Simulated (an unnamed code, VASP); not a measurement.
# One calculation of Ag, two programs

The input POSCAR:

```
Ag
1.0
   -1.5525542660      1.5525542660      1.5934109572
    1.5525542660     -1.5525542660      1.5934109572
    1.5525542660      1.5525542660     -1.5934109572
Ag
1
Direct
    0.0000000000      0.0000000000      0.0000000000
```

File INCAR.step1:

```
SYSTEM = Ag
PREC     = Accurate       ! precision mode
ENCUT    = 520            ! plane-wave cutoff, eV
ISMEAR   = 0              ! smearing method
SIGMA    = 0.15           ! smearing width, eV
LREAL    = .FALSE.        ! projectors in reciprocal space
LASPH    = .TRUE.         ! aspherical terms in the spheres
NELM     = 100            ! most SCF steps
NBANDS   = 12             ! bands
GGA      = PE             ! functional
ALGO     = Normal         ! electronic algorithm
EDIFF    = 1E-4           ! SCF threshold, eV
LWAVE    = .TRUE.         ! write WAVECAR
LCHARG   = .FALSE.        ! write CHGCAR
```

File INCAR.step2:

```
SYSTEM = Ag
PREC     = Accurate       ! precision mode
ENCUT    = 520            ! plane-wave cutoff, eV
EDIFF    = 1E-6           ! SCF threshold, eV
ISMEAR   = 0              ! smearing method
SIGMA    = 0.15           ! smearing width, eV
LREAL    = .FALSE.        ! projectors in reciprocal space
LASPH    = .TRUE.         ! aspherical terms in the spheres
NELM     = 100            ! most SCF steps
ALGO     = Normal         ! electronic algorithm
ISIF     = 2              ! what is computed and relaxed
LWAVE    = .FALSE.        ! write WAVECAR
LCHARG   = .TRUE.         ! write CHGCAR
METAGGA  = R2SCAN         ! meta-GGA
LMIXTAU  = .TRUE.       
LELF     = .TRUE.         ! ELF
LVHAR    = .TRUE.       
NBANDS   = 12             ! bands
ISTART   = 1
```

KPOINTS

```
regular mesh
0
G
  26 26 26
  0 0 0
```

Input for the unnamed code:

```yaml
crystal:
  lattice:
    - [-1.552554266, 1.552554266, 1.5934109572]
    - [1.552554266, -1.552554266, 1.5934109572]
    - [1.552554266, 1.552554266, -1.5934109572]
  atoms:
    - { symbol: Ag, position: [0.0, 0.0, 0.0] }
basis:
  ecutwfc: 500
kpoints:
  mp_grid: { grid: [26, 26, 26] }
hamiltonian:
  xc: r2scan
scf:
  occupations: { method: gaussian, width: 0.15 }
output:
  forces: true
  stress: true
  eigenvalues: true
```

Change from the starting cell: strain -0.050 along x and y, -0.025 along z, atoms carried along.

Alike in both runs: task single point; functional r2SCAN; k mesh 26 × 26 × 26; occupations gaussian, width 0.15 eV; no spin polarisation.

|  | VASP | unnamed code |
| --- | --- | --- |
| version | VASP 6.6.1 | unnamed code |
| potentials or method | VASP PAW PBE potentials, release 64 (Ag) | scalar-relativistic, plane waves, PAW |
| plane-wave cutoff (eV) | 520 | 500 |
| valence electrons in the cell | 11 | 19 |

```tsv
	VASP	unnamed code	unnamed code less VASP
gap on the k mesh at the Fermi level (eV)	none	none	-
pressure (GPa)	18.4	18.0	-0.41
traceless stress, the component that is largest in VASP (GPa)	0.46	0.46	+0.002
```

VASP's potentials were made for PBE, not for r2SCAN. A gap of «none» marks a metal or a gap that the smearing closes. VASP's potentials hold 11 valence electrons a cell and the unnamed code's 19, so a difference there can come from the potentials and not from the codes.

Run times:

|  | unnamed code | VASP |
| --- | --- | --- |
| wall time | 12 s | not given |
| run on | 2 threads | 1 core |
| processor | virtual AMD Turin (Zen 5) | AMD EPYC 7R13 (Zen 3) |
| launch command | `dft run input.yaml --threads 2 --pin off --max-ram 5120MiB --backend cpu --events-out ev --progress --plain --runs-dir out` | `mpirun -np 1 vasp_std > vasp.out` |

Each run was timed once on a host shared with other jobs, which can slow it. A time includes anything else that the run computed. The unnamed code was a development build. These times show the scale of the cost.
